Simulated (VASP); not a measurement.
# NaGa3 (P1) in VASP: single point with RPBE

Aim: the single point of NaGa3 with RPBE.

Program: VASP 6.6.1. These are calculated values, not measurements. Logs are shortened: lines on timing, memory, paths and dates and some standing lists are left out, and cuts for length are marked.

## (1) The cell of the first run

The typed cell holds 4 atoms: a = 4.347 Å, b = 4.257 Å, c = 6.128 Å, α = 73.03°, β = 68.37°, γ = 91.72°.

## (2) Single point, RPBE

File INCAR:

```
SYSTEM = NaGa3
  ALGO = Normal
  EDIFF = 1E-6
  ENCUT = 400
  GGA = RP
  GGA_COMPAT = .FALSE.
  ISIF = 2
  ISMEAR = -1
  LASPH = .TRUE.
  LCHARG = .FALSE.
  LREAL = .FALSE.
  LWAVE = .FALSE.
  NBANDS = 31
  NELM = 120
  PREC = Accurate
  SIGMA = 0.1
```

File KPOINTS:

```
Automatic mesh
0
Gamma
  5 5 4
  0 0.5 0
```

File POSCAR:

```
NaGa3
1.0
   -0.0637290000      4.3462990000     -0.0574470000
    4.2548380000     -0.0637290000      0.1054800000
    1.9558060000      2.2173950000     -5.3673290000
Ga Na
3 1
Direct
    0.3742450000      0.4232870000      0.2246470000
    0.5781570000      0.5924860000      0.7772560000
    0.3077640000      0.7758730000      0.4921360000
    0.9570120000      0.0018120000      0.0340710000
```

Potentials or basis: VASP PAW PBE potentials, release 64 (Ga_d, Na_pv).

Launch:

```bash
cat potpaw_PBE.64/Ga_d/POTCAR potpaw_PBE.64/Na_pv/POTCAR > POTCAR
mpirun -np 1 vasp_std > vasp.out
```

OUTCAR:

```text
SYSTEM = NaGa3
   EDIFF = 1E-6
   ENCUT = 400
   GGA = RP
   ISIF = 2
   ISMEAR = -1
   LASPH = .TRUE.
   LREAL = .FALSE.
   NELM = 120
   PREC = Accurate

 ion  position               nearest neighbor table
   1  0.374  0.423  0.225-   2 2.42   3 2.48   3 2.71
   2  0.578  0.592  0.777-   3 2.41   1 2.42
   3  0.308  0.776  0.492-   2 2.41   1 2.48   1 2.71
   4  0.957  0.002  0.034-

  LATTYP: Found a triclinic cell.
 ALAT       =     4.2566223490
 B/A-ratio  =     1.4077681593
 C/A-ratio  =     1.4939782747
 COS(alpha) =     0.0033929636
 COS(beta)  =     0.3880674736
 COS(gamma) =     0.6886169150

  Lattice vectors:

 A1 = (   4.2548380000,  -0.0637290000,   0.1054800000)
 A2 = (   4.1911090000,   4.2825700000,   0.0480330000)
 A3 = (   2.2990320000,  -2.2811240000,   5.4728090000)

Analysis of symmetry for initial positions (statically):
=====================================================================
 Subroutine PRICEL returns:
 Original cell was already a primitive cell.

 Routine SETGRP: Setting up the symmetry group for a
 triclinic supercell.

 Subroutine GETGRP returns: Found  1 space group operations
 (whereof  1 operations were pure point group operations)
 out of a pool of  2 trial point group operations.

The static configuration has the point symmetry C_1 .

Analysis of symmetry for dynamics (positions and initial velocities):
=====================================================================
 Subroutine PRICEL returns:
 Original cell was already a primitive cell.

 Routine SETGRP: Setting up the symmetry group for a
 triclinic supercell.

 Subroutine GETGRP returns: Found  1 space group operations
 (whereof  1 operations were pure point group operations)
 out of a pool of  2 trial point group operations.

The dynamic configuration has the point symmetry C_1 .

 Subroutine INISYM returns: Found  1 space group operations
 (whereof  1 operations are pure point group operations),
 and found     1 'primitive' translations

----------------------------------------------------------------------------------------

                                     Primitive cell

  volume of cell :      99.5975

  direct lattice vectors                    reciprocal lattice vectors
    -0.063729000  4.346299000 -0.057447000     0.001086008  0.231365337  0.095979278
     4.254838000 -0.063729000  0.105480000     0.232943892  0.004562460  0.086767522
     1.955806000  2.217395000 -5.367329000     0.004566244 -0.002386661 -0.185634509

  length of vectors
     4.347145792  4.256622349  6.127824923     0.250485769  0.248620747  0.185705998

  position of ions in fractional coordinates (direct lattice)
     0.374245000  0.423287000  0.224647000
     0.578157000  0.592486000  0.777256000
     0.307764000  0.775873000  0.492136000
     0.957012000  0.001812000  0.034071000

  ion indices of the primitive-cell ions
   primitive index   ion index
                 1           1
                 2           2
                 3           3
                 4           4

----------------------------------------------------------------------------------------

 KPOINTS: Automatic mesh

Automatic generation of k-mesh.
 Grid dimensions read from file:
 generate k-points for:    5    5    4

 Generating k-lattice:

  Cartesian coordinates                     Fractional coordinates (reciprocal lattice)
     0.000217202  0.046273067  0.019195856     0.200000000  0.000000000 -0.000000000
     0.046588778  0.000912492  0.017353504     0.000000000  0.200000000  0.000000000
     0.001141561 -0.000596665 -0.046408627     0.000000000 -0.000000000  0.250000000

  Length of vectors
     0.050097154  0.049724149  0.046426499

  Shift w.r.t. Gamma in fractional coordinates (k-lattice)
     0.000000000  0.500000000  0.000000000

 Subroutine IBZKPT returns following result:
 ===========================================

 Found     51 irreducible k-points:

 Following reciprocal coordinates:
            Coordinates               Weight
  0.000000  0.100000 -0.000000      2.000000
  0.200000  0.100000 -0.000000      2.000000
  0.400000  0.100000 -0.000000      2.000000
 -0.400000  0.100000 -0.000000      2.000000
 -0.200000  0.100000 -0.000000      2.000000
 -0.000000  0.300000  0.000000      2.000000
[... 16 lines left out ...]
 -0.200000  0.300000  0.250000      2.000000
 -0.000000  0.500000  0.250000      2.000000
 [... further k-points ...]
   k-points           NKPTS =     51   k-points in BZ     NKDIM =     51   number of bands    NBANDS=     31
   number of dos      NEDOS =    301   number of ions     NIONS =      4
   total plane-waves  NPLWV =  31360
   dimension x,y,z NGX =    28 NGY =   28 NGZ =   40
   dimension x,y,z NGXF=    56 NGYF=   56 NGZF=   80
   ions per type =               3   1
   NGX,Y,Z   is equivalent  to a cutoff of  10.71, 10.94, 10.85 a.u.
   NGXF,Y,Z  is equivalent  to a cutoff of  21.42, 21.87, 21.70 a.u.
 SYSTEM =  NaGa3
   PREC   = accura    normal or accurate (medium, high low for compatibility)
   ISTART =      0    job   : 0-new  1-cont  2-samecut
   ICHARG =      2    charge: 1-file 2-atom 10-const
   ISPIN  =      1    spin polarized calculation?
   LNONCOLLINEAR =      F non collinear calculations
   LSORBIT =      F    spin-orbit coupling
   LASPH  =      T    aspherical Exc in radial PAW
   ENCUT  =  400.0 eV  29.40 Ry    5.42 a.u.   7.09  6.94  9.99*2*pi/ulx,y,z
   NELM   =    120;   NELMIN=  2; NELMDL= -5     # of ELM steps
   EDIFF  = 0.1E-05   stopping-criterion for ELM
   LREAL  =      F    real-space projection
   EDIFFG = 0.1E-04   stopping-criterion for IOM
   NSW    =      0    number of steps for IOM
   IBRION =     -1    ionic relax: 0-MD 1-quasi-New 2-CG
   NFREE  =      0    steps in history (QN), initial steepest desc. (CG)
   ISIF   =      2    stress and relaxation
   ISYM   =      2    0-nonsym 1-usesym 2-fastsym
   POTIM  = 0.5000    time-step for ionic-motion
   TEBEG  =    0.0;   TEEND  =   0.0 temperature during run
   PSTRESS=    0.0 pullay stress
   NELECT =      46.0000    total number of electrons
   NUPDOWN=      -1.0000    fix difference up-down
   EMIN   =  10.00;   EMAX   =-10.00  energy-range for DOS
   EFERMI =   0.00;   METHOD = LEGACY
   ISMEAR =    -1;   SIGMA  =   0.10  broadening in eV -4-tet -1-fermi 0-gaus
   EFERMI_NEDOS =   21; number of points for ismear=-14 and -15
   IALGO  =     38    algorithm
   IMIX   =      4    mixing-type and parameters
     AMIX     =   0.40;   BMIX     =  1.00
     AMIX_MAG =   1.60;   BMIX_MAG =  1.00
  volume/ion in A,a.u.               =      24.90       168.03
  Fermi-wavevector in a.u.,A,eV,Ry     =   1.265449  2.391352 21.787837  1.601361
  Thomas-Fermi vector in A             =   2.398701
   LORBIT       =      0    0 simple, 1 ext, 2 COOP (PROOUT), +10 PAW based schemes
   GGA     = RP    functional components
   LHFCALC =     F    Hartree Fock is set to
   AEXX    =    0.0000 exact exchange contribution
   IVDW    =     0    specifies the selected vdW correction
   LEPSILON=     F    determine dielectric tensor
   LRPA    =     F    only Hartree local field effects (RPA)
 non-spin polarized calculation
  energy-cutoff  :      400.00
  volume of cell :       99.60
 maximum number of plane-waves:      1827
   NGX = 15   NGY = 13   NGZ = 19

 number of electron      46.0000000 magnetization

 Free energy of the ion-electron system (eV)
  ---------------------------------------------------
  ext. energy  EPLUGINS =         0.00000000
  ---------------------------------------------------
  free energy    TOTEN  =        -8.49110299 eV

  energy without entropy =       -8.41955875  energy(sigma->0) =       -8.45533087

 E-fermi :   2.6743     XC(G=0):  -8.7965

 val. band max:        2.6617762161   @ k =  -0.2000   0.3000   0.0000
 cond. band min:       2.6974043876   @ k =  -0.4000  -0.3000   0.2500
 fundamental gap:      0.0356281715
 Fermi energy:         2.6742828583

 k-point     1 :       0.0000    0.1000   -0.0000
  band No.  band energies     occupation
      1     -21.6179      2.00000
      2     -21.6090      2.00000
      3     -21.6041      2.00000
      4     -12.3907      2.00000
      5     -12.3424      2.00000
      6     -12.2818      2.00000
[... 23 lines left out ...]
     30      10.2238      0.00000
     31      10.6852      0.00000

 k-point     2 :       0.2000    0.1000   -0.0000
  band No.  band energies     occupation
      1     -21.6182      2.00000
      2     -21.6089      2.00000
      3     -21.6056      2.00000
      4     -12.3896      2.00000
      5     -12.3419      2.00000
      6     -12.2838      2.00000
[... 23 lines left out ...]
     30       9.5097      0.00000
     31       9.6736      0.00000

 k-point     3 :       0.4000    0.1000   -0.0000
  band No.  band energies     occupation
      1     -21.6184      2.00000
      2     -21.6088      2.00000
      3     -21.6077      2.00000
      4     -12.3852      2.00000
      5     -12.3427      2.00000
      6     -12.2862      2.00000
[... 23 lines left out ...]
     30       9.5053      0.00000
     31      10.1984      0.00000

 k-point     4 :      -0.4000    0.1000   -0.0000
  band No.  band energies     occupation
      1     -21.6184      2.00000
      2     -21.6088      2.00000
      3     -21.6076      2.00000
      4     -12.3844      2.00000
      5     -12.3435      2.00000
      6     -12.2857      2.00000
[... 635 lines left out ...]
     30       9.6276      0.00000
     31      10.3165      0.00000

 k-point    23 :      -0.2000    0.3000    0.2500
  band No.  band energies     occupation
      1     -21.6182      2.00000
      2     -21.6118      2.00000
      3     -21.6053      2.00000
      4     -12.3948      2.00000
      5     -12.3325      2.00000
      6     -12.2784      2.00000
[... 23 lines left out ...]
     30       9.6054      0.00000
     31       9.9878      0.00000

 k-point    24 :      -0.0000    0.5000    0.2500
  band No.  band energies     occupation
      1     -21.6185      2.00000
      2     -21.6133      2.00000
      3     -21.6038      2.00000
      4     -12.3961      2.00000
      5     -12.3284      2.00000
      6     -12.2683      2.00000
[... 23 lines left out ...]
     30       8.6882      0.00000
     31       9.3928      0.00000

 [... further k-points ...]

------------------------ aborting loop because EDIFF is reached ----------------------------------------

  FORCE on cell =-STRESS in cart. coord.  units (eV):
  Direction    XX          YY          ZZ          XY          YZ          ZX
  --------------------------------------------------------------------------------------
  -------------------------------------------------------------------------------------
  Total        1.5706621     -0.0251843      1.3439851      0.2771602     -1.0347383     -0.8072953
  in kB       25.2664845     -0.4051272     21.6200407      4.4585419    -16.6453373    -12.9865701
  external PRESSURE =      15.4937993 kB  Pullay stress =       0.0000000 kB

 VOLUME and BASIS-vectors are now :
 -----------------------------------------------------------------------------
  energy-cutoff  :      400.00
  volume of cell :       99.60
      direct lattice vectors                 reciprocal lattice vectors
    -0.063729000  4.346299000 -0.057447000     0.001086008  0.231365337  0.095979278
     4.254838000 -0.063729000  0.105480000     0.232943892  0.004562460  0.086767522
     1.955806000  2.217395000 -5.367329000     0.004566244 -0.002386661 -0.185634509

 POSITION                                       TOTAL-FORCE (eV/Angst)
 -----------------------------------------------------------------------------------
      2.21653      2.09774     -1.18261        -0.621635      0.011814     -0.999955
      4.00425      4.19857     -4.14251         0.017132      0.890276      0.594771
      4.24412      2.37945     -2.57730         0.612142     -1.059790      0.168773
      0.01336      4.23489     -0.23766        -0.007639      0.157700      0.236411
 -----------------------------------------------------------------------------------
    total drift:                               -0.000080     -0.000063      0.000353

  FREE ENERGIE OF THE ION-ELECTRON SYSTEM (eV)
  ---------------------------------------------------
  free  energy   TOTEN  =        -8.4911029933 eV

  energy  without entropy=       -8.4195587533  energy(sigma->0) =       -8.45533087
```

Wall time 1.9 min (1 thread of Intel Xeon (Emerald Rapids), shared host); peak memory 0.23 GiB.

What came out:

- Free energy: -8.4911 eV
- Pressure: 1.5 GPa
- Largest force: 1.235 eV/Å
- Band gap on the k mesh: zero (bands 23 and 24 overlap by 1.00 eV)

Forces in eV/Å, atoms in the order of the input:
```
Ga  -0.622  0.012 -1.000
Ga   0.017  0.890  0.595
Ga   0.612 -1.060  0.169
Na  -0.008  0.158  0.236
```

Levels at points of the mesh, in eV from the Fermi level:
```
           k point  band 19  band 20  band 21  band 22  band 23  band 24  band 25  band 26  band 27  band 28
(0.00, 0.50, 0.00)    -7.73    -5.76    -3.66    -2.14     0.58     1.15     1.95     2.52     3.63     5.02
(0.00, 0.50, 0.50)    -7.46    -6.30    -3.53    -2.14     0.49     1.20     2.32     2.94     3.66     5.22
```

Caveat: the PAW data sets were made with another functional, which shifts forces and pressure a little.

The gap in the log of VASP goes by the Fermi energy; the results here count the filled bands.